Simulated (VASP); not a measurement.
# CsH (P4/mmm) in VASP: notebook

Runs on CsH. Level: r2SCAN. Tasks: single point.

Everything below comes from runs of VASP 6.6.1. Logs are shortened: lines on timing, memory, paths and dates and some standing lists are left out, and cuts for length are marked.

### Step 1. The cell of the first run

The structure is tetragonal, space group P4/mmm (No. 123). Conventional cell: a = 3.799 Å, b = 3.799 Å, c = 3.830 Å, α = 90.00°, β = 90.00°, γ = 90.00°. Within 4.3 Å of Cs (site symmetry 4/mmm) lie 8 H at 3.30 Å and 6 Cs at 3.80 to 3.83 Å. H (site symmetry 4/mmm) has 8 Cs at 3.30 Å and 6 H at 3.80 to 3.83 Å within 4.3 Å.

### Step 2. Single point, r2SCAN (in-plane strain -0.005)

File POSCAR:

```
CsH
1.0
    3.7993164973      0.0000000000      0.0000000000
    0.0000000000      3.7993164973      0.0000000000
    0.0000000000      0.0000000000      3.8298637656
Cs H
1 1
Direct
    0.0000000000      0.0000000000      0.0000000000
    0.5000000000      0.5000000000      0.5000000000
```

File INCAR.step1:

```
SYSTEM = CsH
PREC = Accurate ; ENCUT = 550
ISMEAR = 0 ; SIGMA = 0.01
LREAL = .FALSE. ; LASPH = .TRUE.
NELM = 120 ; NBANDS = 12
GGA = PE ; ALGO = Normal
EDIFF = 1E-5 ; LWAVE = .TRUE.
LCHARG = .FALSE. ; GGA_COMPAT = .FALSE.
```

File INCAR.step2:

```
SYSTEM = CsH
PREC = Accurate ; ENCUT = 550
EDIFF = 1E-6 ; ISMEAR = 0
SIGMA = 0.01 ; LREAL = .FALSE.
LASPH = .TRUE. ; NELM = 120
ALGO = Normal ; ISIF = 2
LWAVE = .FALSE. ; LCHARG = .FALSE.
METAGGA = R2SCAN ; LMIXTAU = .TRUE.
NBANDS = 12 ; ISTART = 1
GGA_COMPAT = .FALSE.
```

File KPOINTS:

```
Automatic mesh
0
G
  6 6 6
  0 0 0
```

Potentials or basis: VASP PAW PBE potentials, release 64 (Cs_sv, H).

Launch:

```console
$ cat potpaw_PBE.64/Cs_sv/POTCAR potpaw_PBE.64/H/POTCAR > POTCAR
$ cp INCAR.step1 INCAR
$ mpirun -np 1 vasp_std > vasp.out
$ cp INCAR.step2 INCAR
$ mpirun -np 1 vasp_std > vasp.out
```

OUTCAR:

```text
SYSTEM = CsH
   PREC = Accurate
   ENCUT = 550
   EDIFF = 1E-6
   ISMEAR = 0
   LREAL = .FALSE.
   LASPH = .TRUE.
   NELM = 120
   ISIF = 2
   METAGGA = R2SCAN
   ISTART = 1

 ion  position               nearest neighbor table
   1  0.000  0.000  0.000-
   2  0.500  0.500  0.500-

  LATTYP: Found a simple tetragonal cell.
 ALAT       =     3.7993164973
 C/A-ratio  =     1.0080402010

  Lattice vectors:

 A1 = (   3.7993164973,   0.0000000000,   0.0000000000)
 A2 = (   0.0000000000,   3.7993164973,   0.0000000000)
 A3 = (   0.0000000000,   0.0000000000,   3.8298637656)

Analysis of symmetry for initial positions (statically):
=====================================================================
 Subroutine PRICEL returns:
 Original cell was already a primitive cell.

 Routine SETGRP: Setting up the symmetry group for a
 simple tetragonal supercell.

 Subroutine GETGRP returns: Found 16 space group operations
 (whereof 16 operations were pure point group operations)
 out of a pool of 16 trial point group operations.

The static configuration has the point symmetry D_4h.

Analysis of symmetry for dynamics (positions and initial velocities):
=====================================================================
 Subroutine PRICEL returns:
 Original cell was already a primitive cell.

 Routine SETGRP: Setting up the symmetry group for a
 simple tetragonal supercell.

 Subroutine GETGRP returns: Found 16 space group operations
 (whereof 16 operations were pure point group operations)
 out of a pool of 16 trial point group operations.

The dynamic configuration has the point symmetry D_4h.

 Subroutine INISYM returns: Found 16 space group operations
 (whereof 16 operations are pure point group operations),
 and found     1 'primitive' translations

----------------------------------------------------------------------------------------

                                     Primitive cell

  volume of cell :      55.2833

  direct lattice vectors                    reciprocal lattice vectors
     3.799316497  0.000000000  0.000000000     0.263205237  0.000000000  0.000000000
     0.000000000  3.799316497  0.000000000     0.000000000  0.263205237  0.000000000
     0.000000000  0.000000000  3.829863766     0.000000000  0.000000000  0.261105893

  length of vectors
     3.799316497  3.799316497  3.829863766     0.263205237  0.263205237  0.261105893

  position of ions in fractional coordinates (direct lattice)
     0.000000000  0.000000000  0.000000000
     0.500000000  0.500000000  0.500000000

  ion indices of the primitive-cell ions
   primitive index   ion index
                 1           1
                 2           2

----------------------------------------------------------------------------------------

 KPOINTS: Automatic mesh

Automatic generation of k-mesh.
 Grid dimensions read from file:
 generate k-points for:    6    6    6

 Generating k-lattice:

  Cartesian coordinates                     Fractional coordinates (reciprocal lattice)
     0.043867540  0.000000000  0.000000000     0.166666667  0.000000000  0.000000000
     0.000000000  0.043867540  0.000000000     0.000000000  0.166666667  0.000000000
     0.000000000  0.000000000  0.043517649     0.000000000  0.000000000  0.166666667

  Length of vectors
     0.043867540  0.043867540  0.043517649

  Shift w.r.t. Gamma in fractional coordinates (k-lattice)
     0.000000000  0.000000000  0.000000000

 Subroutine IBZKPT returns following result:
 ===========================================

 Found     40 irreducible k-points:

 Following reciprocal coordinates:
            Coordinates               Weight
  0.000000  0.000000  0.000000      1.000000
  0.166667  0.000000  0.000000      4.000000
  0.333333  0.000000  0.000000      4.000000
  0.500000  0.000000  0.000000      2.000000
  0.166667  0.166667  0.000000      4.000000
  0.333333  0.166667  0.000000      8.000000
[... 16 lines left out ...]
  0.333333  0.000000  0.333333      8.000000
  0.500000  0.000000  0.333333      4.000000
 [... further k-points ...]
   k-points           NKPTS =     40   k-points in BZ     NKDIM =     40   number of bands    NBANDS=     12
   number of dos      NEDOS =    301   number of ions     NIONS =      2
   total plane-waves  NPLWV =  27000
   dimension x,y,z NGX =    30 NGY =   30 NGZ =   30
   dimension x,y,z NGXF=    60 NGYF=   60 NGZF=   60
   ions per type =               1   1
   NGX,Y,Z   is equivalent  to a cutoff of  13.13, 13.13, 13.02 a.u.
   NGXF,Y,Z  is equivalent  to a cutoff of  26.25, 26.25, 26.04 a.u.
 SYSTEM =  CsH
   PREC   = accura    normal or accurate (medium, high low for compatibility)
   ISTART =      1    job   : 0-new  1-cont  2-samecut
   ICHARG =      0    charge: 1-file 2-atom 10-const
   ISPIN  =      1    spin polarized calculation?
   LNONCOLLINEAR =      F non collinear calculations
   LSORBIT =      F    spin-orbit coupling
   LASPH  =      T    aspherical Exc in radial PAW
   ENCUT  =  550.0 eV  40.42 Ry    6.36 a.u.   7.27  7.27  7.32*2*pi/ulx,y,z
   NELM   =    120;   NELMIN=  2; NELMDL=  0     # of ELM steps
   EDIFF  = 0.1E-05   stopping-criterion for ELM
   LREAL  =      F    real-space projection
   EDIFFG = 0.1E-04   stopping-criterion for IOM
   NSW    =      0    number of steps for IOM
   IBRION =     -1    ionic relax: 0-MD 1-quasi-New 2-CG
   NFREE  =      0    steps in history (QN), initial steepest desc. (CG)
   ISIF   =      2    stress and relaxation
   ISYM   =      2    0-nonsym 1-usesym 2-fastsym
   POTIM  = 0.5000    time-step for ionic-motion
   TEBEG  =    0.0;   TEEND  =   0.0 temperature during run
   PSTRESS=    0.0 pullay stress
   NELECT =      10.0000    total number of electrons
   NUPDOWN=      -1.0000    fix difference up-down
   EMIN   =  10.00;   EMAX   =-10.00  energy-range for DOS
   EFERMI =   0.00;   METHOD = LEGACY
   ISMEAR =     0;   SIGMA  =   0.01  broadening in eV -4-tet -1-fermi 0-gaus
   EFERMI_NEDOS =   21; number of points for ismear=-14 and -15
   IALGO  =     38    algorithm
   IMIX   =      4    mixing-type and parameters
     AMIX     =   0.40;   BMIX     =  1.00
     AMIX_MAG =   1.60;   BMIX_MAG =  1.00
  volume/ion in A,a.u.               =      27.64       186.54
  Fermi-wavevector in a.u.,A,eV,Ry     =   0.925856  1.749614 11.663039  0.857209
  Thomas-Fermi vector in A             =   2.051755
   LORBIT       =      0    0 simple, 1 ext, 2 COOP (PROOUT), +10 PAW based schemes
   METAGGA = R2SCAN    functional components
   LHFCALC =     F    Hartree Fock is set to
   AEXX    =    0.0000 exact exchange contribution
   IVDW    =     0    specifies the selected vdW correction
   LEPSILON=     F    determine dielectric tensor
   LRPA    =     F    only Hartree local field effects (RPA)
 non-spin polarized calculation
 Gauss-broadening in eV      SIGMA  =   0.01
  energy-cutoff  :      550.00
  volume of cell :       55.28
 maximum number of plane-waves:      1640
 NGX is ok and might be reduce to    30

 number of electron      10.0000003 magnetization

 Free energy of the ion-electron system (eV)
  ---------------------------------------------------
  ext. energy  EPLUGINS =         0.00000000
  ---------------------------------------------------
  free energy    TOTEN  =       -28.95610101 eV

  energy without entropy =      -28.95610101  energy(sigma->0) =      -28.95610101

 E-fermi :   0.5707     XC(G=0):  -8.3030

 val. band max:        0.5005260359   @ k =   0.5000   0.5000   0.5000
 cond. band min:       3.6097561711   @ k =   0.5000   0.5000   0.5000
 fundamental gap:      3.1092301352
 Fermi energy:         0.5706670630

 k-point     1 :       0.0000    0.0000    0.0000
  band No.  band energies     occupation
      1     -21.9789      2.00000
      2      -7.6785      2.00000
      3      -7.6423      2.00000
      4      -7.6423      2.00000
      5      -1.4018      2.00000
      6       4.3044      0.00000
      7       4.3135      0.00000
      8       8.5363      0.00000
      9      10.4977      0.00000
     10      10.4977      0.00000
     11      10.5660      0.00000
     12      11.5773      0.00000

 k-point     2 :       0.1667    0.0000    0.0000
  band No.  band energies     occupation
      1     -21.9372      2.00000
      2      -8.1017      2.00000
      3      -7.6389      2.00000
      4      -7.6030      2.00000
      5      -1.0090      2.00000
      6       4.4754      0.00000
      7       4.8055      0.00000
      8       7.9408      0.00000
      9       8.9494      0.00000
     10       9.0458      0.00000
     11      10.5981      0.00000
     12      12.3481      0.00000

 k-point     3 :       0.3333    0.0000    0.0000
  band No.  band energies     occupation
      1     -21.8514      2.00000
      2      -8.8771      2.00000
      3      -7.5576      2.00000
      4      -7.5226      2.00000
      5      -0.2198      2.00000
      6       4.4006      0.00000
      7       4.8732      0.00000
      8       7.5451      0.00000
      9       7.6487      0.00000
     10       9.3390      0.00000
     11      10.8161      0.00000
     12      11.7111      0.00000
[... 286 lines left out ...]
 k-point    23 :       0.3333    0.0000    0.3333
  band No.  band energies     occupation
      1     -21.7379      2.00000
      2      -8.6908      2.00000
      3      -8.6081      2.00000
      4      -7.4190      2.00000
      5      -0.3583      2.00000
      6       4.7702      0.00000
      7       6.9519      0.00000
      8       7.3036      0.00000
      9       8.0967      0.00000
     10       8.5636      0.00000
     11       8.9376      0.00000
     12      10.9937      0.00000

 k-point    24 :       0.5000    0.0000    0.3333
  band No.  band energies     occupation
      1     -21.6954      2.00000
      2      -8.9886      2.00000
      3      -8.5526      2.00000
      4      -7.3807      2.00000
      5      -0.4827      2.00000
      6       5.0747      0.00000
      7       6.7425      0.00000
      8       7.4403      0.00000
      9       7.7924      0.00000
     10       8.6418      0.00000
     11       9.2633      0.00000
     12      11.6192      0.00000

 [... further k-points ...]

------------------------ aborting loop because EDIFF is reached ----------------------------------------

  FORCE on cell =-STRESS in cart. coord.  units (eV):
  Direction    XX          YY          ZZ          XY          YZ          ZX
  --------------------------------------------------------------------------------------
  -------------------------------------------------------------------------------------
  Total        0.0856360      0.0856360     -0.0389002      0.0000000      0.0000000      0.0000000
  in kB        2.4818346      2.4818346     -1.1273751      0.0000000      0.0000000      0.0000000
  external PRESSURE =       1.2787647 kB  Pullay stress =       0.0000000 kB

 VOLUME and BASIS-vectors are now :
 -----------------------------------------------------------------------------
  energy-cutoff  :      550.00
  volume of cell :       55.28
      direct lattice vectors                 reciprocal lattice vectors
     3.799316497  0.000000000  0.000000000     0.263205237  0.000000000  0.000000000
     0.000000000  3.799316497  0.000000000     0.000000000  0.263205237  0.000000000
     0.000000000  0.000000000  3.829863766     0.000000000  0.000000000  0.261105893

 POSITION                                       TOTAL-FORCE (eV/Angst)
 -----------------------------------------------------------------------------------
      0.00000      0.00000      0.00000         0.000000      0.000000      0.000000
      1.89966      1.89966      1.91493         0.000000      0.000000      0.000000
 -----------------------------------------------------------------------------------
    total drift:                                0.000000      0.000000     -0.000000

  FREE ENERGIE OF THE ION-ELECTRON SYSTEM (eV)
  ---------------------------------------------------
  free  energy   TOTEN  =       -28.9561010063 eV

  energy  without entropy=      -28.9561010063  energy(sigma->0) =      -28.95610101
```

Wall time 97 s (1 thread of Intel Xeon 8481C, shared host); peak memory 0.18 GiB.

What came out:

| Item | Value |
| --- | --- |
| Free energy | -28.9561 eV |
| Pressure | 0.1 GPa |
| Band gap on the k mesh | 3.11 eV |

Levels at points of the mesh, in eV from the valence-band top:
| k point | band 2 | band 3 | band 4 | band 5 | band 6 | band 7 | band 8 | band 9 |
| --- | --- | --- | --- | --- | --- | --- | --- | --- |
| (0.00, 0.00, 0.00) | -8.18 | -8.14 | -8.14 | -1.90 | 3.80 | 3.81 | 8.04 | 10.00 |
| (0.50, 0.00, 0.00) | -9.72 | -8.02 | -7.98 | -0.24 | 3.23 | 4.62 | 6.54 | 6.64 |
| (0.50, 0.50, 0.00) | -9.39 | -9.39 | -7.87 | -1.23 | 5.04 | 6.80 | 7.47 | 7.47 |
| (0.00, 0.00, 0.50) | -9.68 | -7.99 | -7.99 | -0.25 | 3.21 | 4.58 | 6.67 | 6.67 |
| (0.50, 0.00, 0.50) | -9.41 | -9.35 | -7.85 | -1.24 | 5.00 | 6.91 | 7.45 | 7.47 |
| (0.50, 0.50, 0.50) | -9.17 | -9.17 | -9.12 | 0.00 | 3.11 | 3.17 | 3.17 | 12.26 |

Caveat: the cell differs from its parent crystal (in-plane strain -0.005); the PAW data sets were made with another functional, which shifts forces and pressure a little; spin-orbit coupling is left out, which moves the levels of the heavy elements.

### Step 3. Single point, r2SCAN (in-plane strain +0.02)

File POSCAR:

```
CsH
1.0
    3.8947767108      0.0000000000      0.0000000000
    0.0000000000      3.8947767108      0.0000000000
    0.0000000000      0.0000000000      3.7725876375
Cs H
1 1
Direct
    0.0000000000      0.0000000000      0.0000000000
    0.5000000000      0.5000000000      0.5000000000
```

INCAR.step1 is that of step 2.

INCAR.step2 is that of step 2.

KPOINTS is that of step 2.

Potentials or basis: VASP PAW PBE potentials, release 64 (Cs_sv, H).

Launch:

```console
$ cat potpaw_PBE.64/Cs_sv/POTCAR potpaw_PBE.64/H/POTCAR > POTCAR
$ cp INCAR.step1 INCAR
$ mpirun -np 1 vasp_std > vasp.out
$ cp INCAR.step2 INCAR
$ mpirun -np 1 vasp_std > vasp.out
```

Run time: 2.2 min. Hardware: 1 thread of Intel Xeon (Emerald Rapids), shared host; peak memory 0.18 GiB.

The run converged. Its results:

```
Free energy            : -28.9502 eV
Pressure               : -0.3 GPa
Band gap on the k mesh : 3.08 eV
```

Stress tensor (GPa, compression positive):
```
-0.79  0.00  0.00
 0.00 -0.79  0.00
 0.00  0.00  0.59
```

Levels at points of the mesh, in eV from the valence-band top:
| k point | band 2 | band 3 | band 4 | band 5 | band 6 | band 7 | band 8 | band 9 |
| --- | --- | --- | --- | --- | --- | --- | --- | --- |
| (0.00, 0.00, 0.00) | -8.30 | -8.30 | -8.16 | -1.89 | 3.77 | 3.81 | 7.74 | 9.62 |
| (0.50, 0.00, 0.00) | -9.64 | -8.17 | -8.04 | -0.30 | 3.10 | 4.52 | 6.42 | 6.83 |
| (0.50, 0.50, 0.00) | -9.36 | -9.36 | -7.92 | -1.23 | 4.82 | 7.00 | 7.22 | 7.22 |
| (0.00, 0.00, 0.50) | -9.79 | -8.13 | -8.13 | -0.26 | 3.21 | 4.66 | 6.32 | 6.32 |
| (0.50, 0.00, 0.50) | -9.52 | -9.30 | -8.01 | -1.16 | 4.97 | 6.58 | 7.21 | 7.25 |
| (0.50, 0.50, 0.50) | -9.33 | -9.11 | -9.11 | 0.00 | 3.08 | 3.08 | 3.31 | 11.79 |

Caveat: the cell differs from its parent crystal (in-plane strain +0.02); the PAW data sets were made with another functional, which shifts forces and pressure a little; spin-orbit coupling is left out, which moves the levels of the heavy elements. A k mesh can miss the band edges.

(Continued in part 2 of 2.)
